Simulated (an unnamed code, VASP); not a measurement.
## One calculation of MgI2, two programs

File INCAR:

```
SYSTEM = MgI2
PREC     = Accurate       ! precision mode
ENCUT    = 520            ! plane-wave cutoff, eV
EDIFF    = 1E-6           ! SCF threshold, eV
ISMEAR   = 0              ! smearing method
SIGMA    = 0.04           ! smearing width, eV
LREAL    = .FALSE.        ! projectors in reciprocal space
LASPH    = .TRUE.         ! aspherical terms in the spheres
NELM     = 120            ! most SCF steps
ALGO     = Normal         ! electronic algorithm
ISIF     = 2              ! what is computed and relaxed
LWAVE    = .FALSE.        ! write WAVECAR
LCHARG   = .FALSE.        ! write CHGCAR
LDIPOL   = .TRUE.       
IDIPOL   = 3            
DIPOL    = 0.5 0.5 0.412
GGA      = PS             ! functional
NBANDS   = 15             ! bands
GGA_COMPAT= .FALSE.      
NELMDL   = -8
```

File KPOINTS:

```
regular mesh
0
G
  9 9 1
  0 0 0
```

POSCAR

```
MgI2
1.0
    4.1939627130      0.0000000000      0.0000000000
   -2.0969813565      3.6320782520      0.0000000000
    0.0000000000      0.0000000000     22.0000000000
I Mg
2 1
Direct
    0.3333333333      0.6666666667      0.3370552166
    0.6666666766      0.3333333306      0.4866158529
    0.0000000034     -0.0000000027      0.4118473047
```

Input for the unnamed code:

```yaml
crystal:
  lattice:
    - [4.193962713, 0.0, 0.0]
    - [-2.0969813565, 3.632078252, 0.0]
    - [0.0, 0.0, 22.0]
  atoms:
    - { symbol: I, position: [0.3333333333, 0.6666666667, 0.3370552166] }
    - { symbol: Mg, position: [3.4e-09, -2.7e-09, 0.4118473047] }
    - { symbol: I, position: [0.6666666766, 0.3333333306, 0.4866158529] }
basis:
  ecutwfc: 420
kpoints:
  mp_grid: { grid: [9, 9, 1] }
hamiltonian:
  xc: pbesol
  pseudopotentials: { kind: paw, paw: { folder: soft_1 } }
scf:
  occupations: { method: gaussian, width: 0.04 }
  n_extra_bands: 7
  max_iter: 160
output:
  forces: true
  eigenvalues: true
  write_density: true
  write_potential: true
  elf: true
  volumetric_format: npy
efield:
  axis: 3
  dipole_correction: true
```

Alike in both runs: task single point; functional PBEsol; k mesh 9 × 9 × 1; occupations gaussian, width 0.04 eV; no spin polarisation.

|  | VASP | unnamed code |
| --- | --- | --- |
| version | VASP 6.6.1 | unnamed code |
| potentials or method | VASP PAW PBE potentials, release 64 (I, Mg) | scalar-relativistic, plane waves, PAW |
| plane-wave cutoff (eV) | 520 | 420 |
| valence electrons in the cell | 16 | 44 |

The unnamed code gave:

* gap on the k mesh at the Fermi level (eV): 3.71
* least direct gap on the mesh (eV): 4.02

Task: Which values does VASP return?

Result: gap on the k mesh at the Fermi level (eV): 3.70; least direct gap on the mesh (eV): 4.01.

VASP's potentials were made for PBE, not for PBEsol, and the unnamed code warns of the same on its side. The functional is the same, so the differences come from potentials, cutoffs and numerics. VASP's potentials hold 16 valence electrons a cell and the unnamed code's 44, so a difference there can come from the potentials and not from the codes. The unnamed code's warnings: xc potential rough in thin density.

Spin-orbit coupling is off throughout.

Time and hardware:

- unnamed code: 9.5 s of wall time on 2 threads of an Intel Xeon Platinum 8259CL (Skylake/Cascade Lake), started by `dft run input.yaml --threads 2 --pin off --max-ram 5120MiB --backend cpu --events-out ev --progress --plain --runs-dir out`.

Each time is that of a single run on a host shared with other jobs, which can slow it. A time includes anything else that the run computed. The unnamed code was a development build. These times show the scale of the cost.
